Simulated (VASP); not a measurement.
# Co (P6_3/mmc) in VASP: a series of runs

Co is run at these levels: LDA; tasks: single point.

Everything below comes from runs of VASP 6.6.1. Logs are shortened: lines on timing, memory, paths and dates and some standing lists are left out, and cuts for length are marked.

## Step 1: The cell of the first run

Symmetry: P6_3/mmc, No. 194, hexagonal system. The conventional cell has a = 2.557 Å, b = 2.557 Å, c = 4.124 Å, α = 90.00°, β = 90.00°, γ = 120.00°. Co (site symmetry -6m2) has 12 Co at 2.54 to 2.56 Å within 3.3 Å.

## Step 2: Single point, LDA (11.68 Å³/atom)

The input, INCAR:

```
PREC = Accurate ; ENCUT = 520
EDIFF = 1E-6 ; ISMEAR = 0
SIGMA = 0.15 ; LREAL = F
LASPH = T ; NELM = 80
ALGO = Fast ; ISIF = 2
LWAVE = F ; LCHARG = F
NBANDS = 16
```

The input, KPOINTS:

```
regular mesh
0
Gamma
  24 24 12
```

The input, POSCAR:

```
Co
1.0
    2.5568267613      0.0000000000      0.0000000000
   -1.2784133806      2.2142769284      0.0000000000
    0.0000000000      0.0000000000      4.1243322745
Co
2
Direct
    0.6666666667      0.3333333333      0.2500000000
    0.3333333333      0.6666666667      0.7500000000
```

Potentials or basis: VASP PAW LDA potentials, release 64 (Co).

The run is started by

```bash
cat potpaw_LDA.64/Co/POTCAR > POTCAR
mpirun -np 1 vasp_std > vasp.out
```

OUTCAR:

```text
PREC = Accurate
   ENCUT = 520
   EDIFF = 1E-6
   ISMEAR = 0
   LREAL = F
   LASPH = T
   NELM = 80
   ISIF = 2

 ion  position               nearest neighbor table
   1  0.667  0.333  0.250-   2 2.54   2 2.54   2 2.54   2 2.54   2 2.54   2 2.54
   2  0.333  0.667  0.750-   1 2.54   1 2.54   1 2.54   1 2.54   1 2.54   1 2.54

  LATTYP: Found a hexagonal cell.
 ALAT       =     2.5568267613
 C/A-ratio  =     1.6130667658

  Lattice vectors:

 A1 = (   2.5568267613,   0.0000000000,   0.0000000000)
 A2 = (  -1.2784133806,   2.2142769284,   0.0000000000)
 A3 = (   0.0000000000,   0.0000000000,   4.1243322745)

Analysis of symmetry for initial positions (statically):
=====================================================================
 Subroutine PRICEL returns:
 Original cell was already a primitive cell.

 Routine SETGRP: Setting up the symmetry group for a
 hexagonal supercell.

 Subroutine GETGRP returns: Found 24 space group operations
 (whereof 12 operations were pure point group operations)
 out of a pool of 24 trial point group operations.

The static configuration has the point symmetry D_3d.
 The point group associated with its full space group is D_6h.

Analysis of symmetry for dynamics (positions and initial velocities):
=====================================================================
 Subroutine PRICEL returns:
 Original cell was already a primitive cell.

 Routine SETGRP: Setting up the symmetry group for a
 hexagonal supercell.

 Subroutine GETGRP returns: Found 24 space group operations
 (whereof 12 operations were pure point group operations)
 out of a pool of 24 trial point group operations.

The dynamic configuration has the point symmetry D_3d.
 The point group associated with its full space group is D_6h.

 Subroutine INISYM returns: Found 24 space group operations
 (whereof 12 operations are pure point group operations),
 and found     1 'primitive' translations

----------------------------------------------------------------------------------------

                                     Primitive cell

  volume of cell :      23.3500

  direct lattice vectors                    reciprocal lattice vectors
     2.556826761  0.000000000  0.000000000     0.391109799  0.225807348  0.000000000
    -1.278413381  2.214276928  0.000000000     0.000000000  0.451614695  0.000000000
     0.000000000  0.000000000  4.124332275     0.000000000  0.000000000  0.242463491

  length of vectors
     2.556826761  2.556826761  4.124332275     0.451614695  0.451614695  0.242463491
[... 82 lines left out ...]
   LREAL  =      F    real-space projection
   EDIFFG = 0.1E-04   stopping-criterion for IOM
   NSW    =      0    number of steps for IOM
   IBRION =     -1    ionic relax: 0-MD 1-quasi-New 2-CG
   NFREE  =      0    steps in history (QN), initial steepest desc. (CG)
   ISIF   =      2    stress and relaxation
   ISYM   =      2    0-nonsym 1-usesym 2-fastsym
   POTIM  = 0.5000    time-step for ionic-motion
   TEBEG  =    0.0;   TEEND  =   0.0 temperature during run
   PSTRESS=    0.0 pullay stress
   NELECT =      18.0000    total number of electrons
   NUPDOWN=      -1.0000    fix difference up-down
   EMIN   =  10.00;   EMAX   =-10.00  energy-range for DOS
   EFERMI =   0.00;   METHOD = LEGACY
   ISMEAR =     0;   SIGMA  =   0.15  broadening in eV -4-tet -1-fermi 0-gaus
   EFERMI_NEDOS =   21; number of points for ismear=-14 and -15
   IALGO  =     68    algorithm
   IMIX   =      4    mixing-type and parameters
     AMIX     =   0.40;   BMIX     =  1.00
     AMIX_MAG =   1.60;   BMIX_MAG =  1.00
  volume/ion in A,a.u.               =      11.68        78.79
  Fermi-wavevector in a.u.,A,eV,Ry     =   1.501078  2.836627 30.657141  2.253236
  Thomas-Fermi vector in A             =   2.612496
   LORBIT       =      0    0 simple, 1 ext, 2 COOP (PROOUT), +10 PAW based schemes
   GGA     = CA    functional components
   LHFCALC =     F    Hartree Fock is set to
   AEXX    =    0.0000 exact exchange contribution
   IVDW    =     0    specifies the selected vdW correction
   LEPSILON=     F    determine dielectric tensor
   LRPA    =     F    only Hartree local field effects (RPA)
 non-spin polarized calculation
 RMM-DIIS sequential band-by-band and
 Gauss-broadening in eV      SIGMA  =   0.15
  energy-cutoff  :      520.00
  volume of cell :       23.35
 maximum number of plane-waves:       651
 NGX is ok and might be reduce to    20
   NGX =  9   NGY =  9   NGZ = 15

 number of electron      18.0000012 magnetization

 Free energy of the ion-electron system (eV)
  ---------------------------------------------------
  ext. energy  EPLUGINS =         0.00000000
  ---------------------------------------------------
  free energy    TOTEN  =       -15.50506752 eV

  energy without entropy =      -15.42827350  energy(sigma->0) =      -15.46667051

 E-fermi :   8.7975     XC(G=0): -13.3261

 val. band max:        8.7972265870   @ k =   0.4583   0.0417   0.4167
 cond. band min:       8.7980413880   @ k =   0.2083   0.1667   0.2500
 fundamental gap:      0.0008148010
 Fermi energy:         8.7974721710

 k-point     1 :       0.0000    0.0000    0.0000
  band No.  band energies     occupation
      1       0.4879      2.00000
      2       4.5931      2.00000
      3       7.1787      2.00000
      4       7.2143      2.00000
      5       7.2143      2.00000
      6       7.5155      2.00000
[... 433 lines left out ...]
      3       5.3963      2.00000
      4       6.8734      2.00000
      5       7.0460      2.00000
      6       7.2311      2.00000
[... 8 lines left out ...]
     15      21.4884      0.00000
     16      22.2042      0.00000

 [... further k-points ...]

------------------------ aborting loop because EDIFF is reached ----------------------------------------

  FORCE on cell =-STRESS in cart. coord.  units (eV):
  Direction    XX          YY          ZZ          XY          YZ          ZX
  --------------------------------------------------------------------------------------
  -------------------------------------------------------------------------------------
  Total       -5.4989211     -5.4989211     -5.6465322     -0.0000000      0.0000000      0.0000000
  in kB     -377.3124967   -377.3124967   -387.4409361     -0.0000000      0.0000000      0.0000000
  external PRESSURE =    -380.6886432 kB  Pullay stress =       0.0000000 kB

 VOLUME and BASIS-vectors are now :
 -----------------------------------------------------------------------------
  energy-cutoff  :      520.00
  volume of cell :       23.35
      direct lattice vectors                 reciprocal lattice vectors
     2.556826761  0.000000000  0.000000000     0.391109799  0.225807348  0.000000000
    -1.278413381  2.214276928  0.000000000     0.000000000  0.451614695  0.000000000
     0.000000000  0.000000000  4.124332275     0.000000000  0.000000000  0.242463491

 POSITION                                       TOTAL-FORCE (eV/Angst)
 -----------------------------------------------------------------------------------
      1.27841      0.73809      1.03108         0.000000     -0.000000      0.000000
     -0.00000      1.47618      3.09325         0.000000      0.000000      0.000000
 -----------------------------------------------------------------------------------
    total drift:                               -0.000000      0.000000     -0.000000

  FREE ENERGIE OF THE ION-ELECTRON SYSTEM (eV)
  ---------------------------------------------------
  free  energy   TOTEN  =       -15.5050675215 eV

  energy  without entropy=      -15.4282735014  energy(sigma->0) =      -15.46667051
```

OSZICAR:

```text
N       E                     dE             d eps       ncg     rms          rms(c)
DAV:   1     0.751866925893E+02    0.75187E+02   -0.83830E+03 13896   0.151E+03
DAV:   2    -0.160543543611E+02   -0.91241E+02   -0.84031E+02 13720   0.238E+02
DAV:   3    -0.183043483532E+02   -0.22500E+01   -0.21874E+01 16496   0.521E+01
DAV:   4    -0.183403807077E+02   -0.36032E-01   -0.36020E-01 19568   0.505E+00
DAV:   5    -0.183406952191E+02   -0.31451E-03   -0.31450E-03 17024   0.451E-01    0.138E+01
RMM:   6    -0.162991221090E+02    0.20416E+01   -0.15557E+01 15275   0.537E+01    0.844E+00
RMM:   7    -0.155454057797E+02    0.75372E+00   -0.25923E+00 14806   0.240E+01    0.177E+00
RMM:   8    -0.155108331172E+02    0.34573E-01   -0.44113E-02 17401   0.170E+00    0.283E-01
RMM:   9    -0.155059721424E+02    0.48610E-02   -0.10643E-02 16866   0.156E+00    0.269E-01
RMM:  10    -0.155050214942E+02    0.95065E-03   -0.40282E-03 18292   0.489E-01    0.925E-02
RMM:  11    -0.155050614048E+02   -0.39911E-04   -0.97061E-04 18024   0.315E-01    0.526E-02
RMM:  12    -0.155050697840E+02   -0.83792E-05   -0.23594E-04 18811   0.101E-01    0.451E-02
RMM:  13    -0.155050650313E+02    0.47526E-05   -0.43133E-05 16057   0.692E-02    0.720E-03
RMM:  14    -0.155050674454E+02   -0.24140E-05   -0.22751E-05 16120   0.269E-02    0.416E-03
RMM:  15    -0.155050675215E+02   -0.76148E-07   -0.15556E-06  8530   0.112E-02
   1 F= -.15505068E+02 E0= -.15466671E+02  d E =-.767940E-01
```

stdout:

```text
POSCAR found type information on POSCAR Co
 POSCAR found :  1 types and       2 ions
 scaLAPACK will be used
 LDA part: xc-table for (Slater(with rela. corr.)+CA(PZ))
 , standard interpolation
 POSCAR, INCAR and KPOINTS ok, starting setup
 FFT: planning ... GRIDC
 FFT: planning ... GRID_SOFT
 FFT: planning ... GRID
 WAVECAR not read
 entering main loop
WARNING in EDDRMM: call to ZHEGV failed, returncode =   8  4     15
WARNING in EDDRMM: call to ZHEGV failed, returncode =   6  3     16
WARNING in EDDRMM: call to ZHEGV failed, returncode =   8  4     16
```

Wall time 1.7 min (1 thread of Intel Xeon Platinum 8488C (Sapphire Rapids), shared host); peak memory 0.24 GiB.

Results:

```yaml
Free_energy: -15.5051 eV
Pressure: -38.1 GPa
Band_gap_on_the_k_mesh: zero (bands 9 and 10 overlap by 1.28 eV)
```

Caveat: the cell stands under tension; the run has no spin polarisation. Spin polarisation is off, so any magnetic state and its effect on volume and gap are missing.

## Step 3: Single point, LDA (12.51 Å³/atom)

This run uses another cell than the first one, of 12.51 Å³/atom.

The input, INCAR:

```
ALGO = Fast ; EDIFF = 1E-7
ENCUT = 520 ; GGA = CA
ISIF = 2 ; ISMEAR = 0
LASPH = T ; LCHARG = T
LELF = T ; LREAL = F
LVHAR = T ; LWAVE = F
NBANDS = 16 ; NELM = 80
PREC = Accurate ; SIGMA = 0.15
```

The input, KPOINTS:

```
k-points
0
Gamma
  24 24 12
```

The input, POSCAR:

```
Co
1.0
    2.6163140353      0.0000000000      0.0000000000
   -1.3081570176      2.2657944189      0.0000000000
    0.0000000000      0.0000000000      4.2202892192
Co
2
Direct
    0.6666666667      0.3333333333      0.2500000000
    0.3333333333      0.6666666667      0.7500000000
```

Potentials or basis: VASP PAW LDA potentials, release 64 (Co).

The run is started by

```bash
cat potpaw_LDA.64/Co/POTCAR > POTCAR
mpirun -np 1 vasp_std > vasp.out
```

Run time: 1.9 min. Hardware: 1 thread of Intel Xeon Platinum 8488C (Sapphire Rapids), shared host; peak memory 0.25 GiB.

Results (log left out):

```yaml
Free_energy: -15.0767 eV
Pressure: -43.5 GPa
Band_gap_on_the_k_mesh: zero (bands 9 and 10 overlap by 1.15 eV)
```

Stress tensor (GPa, compression positive):
```
-43.16   0.00   0.00
  0.00 -43.16   0.00
  0.00   0.00 -44.32
```

Levels at points of the mesh, in eV from the Fermi level:
```tsv
k point	band 6	band 7	band 8	band 9	band 10	band 11	band 12	band 13
(0.00, 0.00, 0.00)	-1.15	-1.15	-0.87	-0.87	0.08	0.08	0.25	5.86
(0.50, 0.00, 0.00)	-1.41	-1.13	0.19	0.28	0.32	1.67	3.27	9.01
(0.00, 0.00, 0.50)	-1.49	-1.49	-1.49	-0.18	-0.18	-0.18	-0.18	13.91
(0.50, 0.00, 0.50)	-0.75	-0.22	-0.22	0.27	0.27	1.79	1.79	6.65
```

Caveat: the cell stands under tension; the run has no spin polarisation.

(Continued in part 2 of 3.)
